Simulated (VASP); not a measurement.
Wanted: the native input for a VASP 6.6.1 run.

```
Task                    : density of states
Functional              : PBE
Potentials or basis     : VASP PAW PBE potentials, release 64 (Sn_d, H)
Cutoff                  : 520 eV
k mesh                  : 4 × 5 × 5, shifted
Occupations             : fermi-dirac, width 0.1 eV
Spin                    : no spin polarisation
Dipole correction       : no
k mesh for the DOS      : 6 × 8 × 8
Occupations for the DOS : tetrahedron
Further INCAR settings  : ALGO = Normal; EDIFF = 1e-06; NBANDS = 30
```

The system is Sn3H (a cell with a defect).

```
CELL_PARAMETERS angstrom
-2.81517 2.69562 4.46242
2.84638 -2.74178 1.53476
2.66505 2.53737 1.49244
ATOMIC_POSITIONS crystal
Sn 0.04537 0.00181 0.00507
Sn 0.49772 0.47681 0.97849
Sn 0.63532 0.13046 0.52696
H 0.12576 0.62067 0.53486
```

One way to write it, as run:

POSCAR

```
Sn3H
1.0
   -2.8151670000      2.6956150000      4.4624230000
    2.8463780000     -2.7417820000      1.5347560000
    2.6650460000      2.5373670000      1.4924400000
Sn H
3 1
Direct
    0.0453720000      0.0018090000      0.0050730000
    0.4977240000      0.4768060000      0.9784860000
    0.6353190000      0.1304560000      0.5269570000
    0.1257600000      0.6206700000      0.5348560000
```

INCAR.step1

```
SYSTEM = Sn3H
  ALGO = Normal
  EDIFF = 1E-6
  ENCUT = 520
  GGA = PE
  ISIF = 2
  ISMEAR = -1
  LASPH = .True.
  LCHARG = .True.
  LREAL = .False.
  LWAVE = .False.
  NBANDS = 30
  NELM = 80
  PREC = Accurate
  SIGMA = 0.1
```

KPOINTS.step1

```
Automatic mesh
0
Gamma
  4 5 5
  0 0 0.5
```

INCAR.step2

```
SYSTEM = Sn3H
  ALGO = Normal
  EDIFF = 1E-6
  ENCUT = 520
  GGA = PE
  ICHARG = 11
  ISIF = 2
  ISMEAR = -5
  LASPH = .True.
  LCHARG = .False.
  LORBIT = 11
  LREAL = .False.
  LWAVE = .False.
  NBANDS = 30
  NEDOS = 2001
  NELM = 80
  PREC = Accurate
  SIGMA = 0.1
```

KPOINTS.step2

```
k-points
0
Gamma
  6 8 8
  0 0 0
```

Potentials or basis: VASP PAW PBE potentials, release 64 (Sn_d, H).

Command:

```sh
$ cat potpaw_PBE.64/Sn_d/POTCAR potpaw_PBE.64/H/POTCAR > POTCAR
$ cp INCAR.step1 INCAR
$ cp KPOINTS.step1 KPOINTS
$ mpirun -np 1 vasp_std > vasp.out
$ cp INCAR.step2 INCAR
$ cp KPOINTS.step2 KPOINTS
$ mpirun -np 1 vasp_std > vasp.out
```

Results of the run:

```yaml
Valence_electrons_inside_the_program's_atomic_spheres: Sn 12.15, 12.44, 12.37; H 0.42
```

Caveat: spin-orbit coupling is left out, which moves the levels of the heavy elements.

Run time: 5.8 min on 1 thread of Intel(R) Xeon(R) 6975P-C (Granite Rapids) (shared host), peak memory 0.49 GiB.
